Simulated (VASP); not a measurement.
Runs of VASP 6.6.1 on La3InB. The structure is that of space group Pm-3m (No. 221), or close to it. The cells are those of the table. 

| cell | gap on the mesh (eV) | pressure (GPa) |
| --- | --- | --- |
| a = 5.433 Å, 5 atoms | none | -2.2 |
| a = 5.293 Å, 5 atoms | none | 1.3 |
| a = 5.329 Å, 5 atoms | none | 0.3 |
| a = 5.220 Å, 5 atoms | none | (b) |
| a = 5.399 Å, 5 atoms | none | (a) |

Alike in all rows: task single point; level PBE; potentials or basis VASP PAW PBE potentials, release 64 (La, In_d, B); no spin polarisation; k mesh 5 × 5 × 5; cutoff (eV) 520; smearing fermi-dirac 0.05 eV.

Fill in the values left out.

(a) -1.4; (b) 3.5.

Caveats: spin-orbit coupling is left out, which moves the levels of the heavy elements; the cell stands under pressure (at least some runs).

A k mesh can miss the band edges, and the runs leave out spin-orbit coupling on In, La.

A gap of «none» marks levels without a gap at the run's occupations.

Run times: 5 timed runs behind this (PBE single point; inputs of 5 atoms) took 44 s to 2 min of wall time each (median 48 s), on one MPI rank of various Intel Xeon processors. Launch command: `mpirun -np 1 vasp_std > vasp.out`. The hosts were shared with other jobs, which can slow a run.
